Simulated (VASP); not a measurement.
Write the native input for VASP 6.6.1 that does the following.

```yaml
Task: single point
Functional: LDA
Potentials_or_basis: VASP PAW LDA potentials, release 64 (Li_sv, Nb_sv, O)
Cutoff: 520 eV
k_mesh: 6 × 6 × 6
Occupations: gaussian, width 0.05 eV
Spin: no spin polarisation
Dipole_correction: no
Further_INCAR_settings: ALGO = Normal; EDIFF = 1e-06; NBANDS = 45
```

The structure of LiNbO3 lies in POSCAR:

```
LiNbO3
1.0
    2.5620337041      1.4791908488      4.5184286557
   -2.5620337041      1.4791908488      4.5184286557
    0.0000000000     -2.9583816974      4.5184286558
Li Nb O
2 2 6
Direct
    0.2500000000      0.2500000000      0.2500000000
    0.7500000000      0.7500000000      0.7500000000
    0.0000000000      0.0000000000      0.0000000000
    0.5000000000      0.5000000000      0.5000000000
    0.1036671709      0.3803982889      0.7659345402
    0.7500000000      0.1254341576      0.3745658424
    0.3745658424      0.7500000000      0.1254341576
    0.8745658424      0.6254341576      0.2500000000
    0.2500000000      0.8745658424      0.6254341576
    0.6254341576      0.2500000000      0.8745658424
```

This cell differs from its parent crystal: atom 5 (O) moved -0.100 Å along Cartesian [1 1 0].

One way to write it, as run:

INCAR

```
ALGO = Normal
EDIFF = 1E-6
ENCUT = 520
GGA = CA
ISIF = 2
ISMEAR = 0
LASPH = T
LCHARG = F
LREAL = F
LWAVE = F
NBANDS = 45
NELM = 100
PREC = Accurate
SIGMA = 0.05
```

KPOINTS

```
k-points
0
Gamma
  6 6 6
```

Potentials or basis: VASP PAW LDA potentials, release 64 (Li_sv, Nb_sv, O).

Run with:

```sh
$ cat potpaw_LDA.64/Li_sv/POTCAR potpaw_LDA.64/Nb_sv/POTCAR potpaw_LDA.64/O/POTCAR > POTCAR
$ mpirun -np 1 vasp_std > vasp.out
```

Results of the run:

```yaml
Largest_force: 1.195 eV/Å
Band_gap_on_the_k_mesh: 2.57 eV (least direct gap 2.63 eV)
```

Caveat: the cell differs from its parent crystal (atom 5 (O) moved -0.100 Å along Cartesian [1 1 0]); forces of over 1 eV/Å act on the atoms, so gaps and moduli don't describe the material at rest.

Wall time 8.7 min on 1 thread of Intel(R) Xeon(R) Platinum 8259CL CPU @ 2.50GHz (Skylake/Cascade Lake), on a shared host, peak memory 0.48 GiB.
